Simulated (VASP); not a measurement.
Input of a VASP 6.6.1 run:

File INCAR:

```
PREC     = Accurate       # precision mode
ENCUT    = 600            # plane-wave cutoff, eV
EDIFF    = 1E-6           # SCF threshold, eV
ISMEAR   = 0              # smearing method
SIGMA    = 0.05           # smearing width, eV
LREAL    = False          # projectors in reciprocal space
LASPH    = True           # aspherical terms in the spheres
NELM     = 200            # most SCF steps
ALGO     = Normal         # electronic algorithm
ISIF     = 2              # what is computed and relaxed
LWAVE    = False          # write WAVECAR
LCHARG   = False          # write CHGCAR
ISPIN    = 2              # spin polarisation
MAGMOM   = 2.76 0.32      # initial moments
LORBIT   = 11             # projections on sites
LMAXMIX  = 4              # l up to which the mixer works
LDAU     = True           # DFT+U
LDAUTYPE = 2            
LDAUL    = 2 -1           # shell
LDAUU    = 1 0            # U, eV
LDAUJ    = 0 0          
LDAUPRINT= 1            
GGA      = PS             # functional
NBANDS   = 18             # bands
GGA_COMPAT= False
```

Contents of KPOINTS:

```
regular mesh
0
Gamma
  8 8 8
```

Contents of POSCAR:

```
CoO
1.0
    0.0000000000      2.1315016600      2.1315016600
    2.1315016600      0.0000000000      2.1315016600
    2.1315016600      2.1315016600      0.0000000000
Co O
1 1
Direct
    0.0000000000      0.0000000000      0.0000000000
    0.5000000000      0.5000000000      0.5000000000
```

Potentials or basis: VASP PAW PBE potentials, release 64 (Co, O).

The run is started by

```console
$ cat potpaw_PBE.64/Co/POTCAR potpaw_PBE.64/O/POTCAR > POTCAR
$ mpirun -np 1 vasp_std > vasp.out
```

Q: Estimate the pressure.

A: -11.5 GPa.

Q: Predict the net moment.

A: 3.00 μB per cell.

Q: What does it give for the site moments?

A: Co +2.65; O +0.31 μB.

Eigenvalues of the final occupation matrices:
```
    site  spin  trace               eigenvalues
site 1 d     1   4.88  0.96 0.96 0.96 1.00 1.00
site 1 d     2   2.27  0.18 0.18 0.64 0.64 0.64
```

Caveat: the cell stands under tension; the PAW data sets were made with another functional, which shifts forces and pressure a little; a cell with one magnetic atom can't hold antiferromagnetic order, which such compounds often take. The state reached can hang on the start; a lower one may exist.

The PBEsol+U single point behind this (2 atoms in its input) took 24 s of wall time on one MPI rank of Intel Xeon (Emerald Rapids). The host was shared with other jobs, which can slow a run.
